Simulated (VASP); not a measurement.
Here is a VASP 6.6.1 calculation.

File POSCAR:

```
V2I
1.0
    4.2044515502      0.0000000000      0.0000000000
   -2.1022257751      3.6411618514      0.0000000000
    0.0000000000      0.0000000000      3.4197174598
V I
2 1
Direct
    0.3333333333      0.6666666667      0.5000000000
    0.6666666667      0.3333333333      0.5000000000
    0.0000000000      0.0000000000      0.0000000000
```

Contents of INCAR.step1:

```
SYSTEM = V2I
PREC = Accurate
ENCUT = 520
ISMEAR = 0
SIGMA = 0.1
LREAL = .False.
LASPH = .True.
NELM = 100
NBANDS = 24
GGA = PE
ALGO = Normal
EDIFF = 1E-4
LWAVE = .True.
LCHARG = .False.
```

INCAR.step2

```
SYSTEM = V2I
PREC = Accurate
ENCUT = 520
EDIFF = 1E-6
ISMEAR = 0
SIGMA = 0.1
LREAL = .False.
LASPH = .True.
NELM = 100
ALGO = Normal
ISIF = 2
LWAVE = .False.
LCHARG = .True.
METAGGA = R2SCAN
LMIXTAU = .True.
LELF = .True.
LVHAR = .True.
NBANDS = 24
ISTART = 1
```

File KPOINTS:

```
Automatic mesh
0
Gamma
  6 6 6
  0 0 0
```

Potentials or basis: VASP PAW PBE potentials, release 64 (V_sv, I).

The run is started by

```console
$ cat potpaw_PBE.64/V_sv/POTCAR potpaw_PBE.64/I/POTCAR > POTCAR
$ cp INCAR.step1 INCAR
$ mpirun -np 1 vasp_std > vasp.out
$ cp INCAR.step2 INCAR
$ mpirun -np 1 vasp_std > vasp.out
```

Estimate the pressure.

0.3 GPa.

Caveat: the PAW data sets were made with another functional, which shifts forces and pressure a little; an odd number of electrons without spin polarisation forces a metal; a magnetic or distorted state may lie lower; the run has no spin polarisation.

The r2SCAN single point behind this (3 atoms in its input) took 43 s of wall time on one MPI rank of Intel Xeon 6975P-C (Granite Rapids). The host was shared with other jobs, which can slow a run.
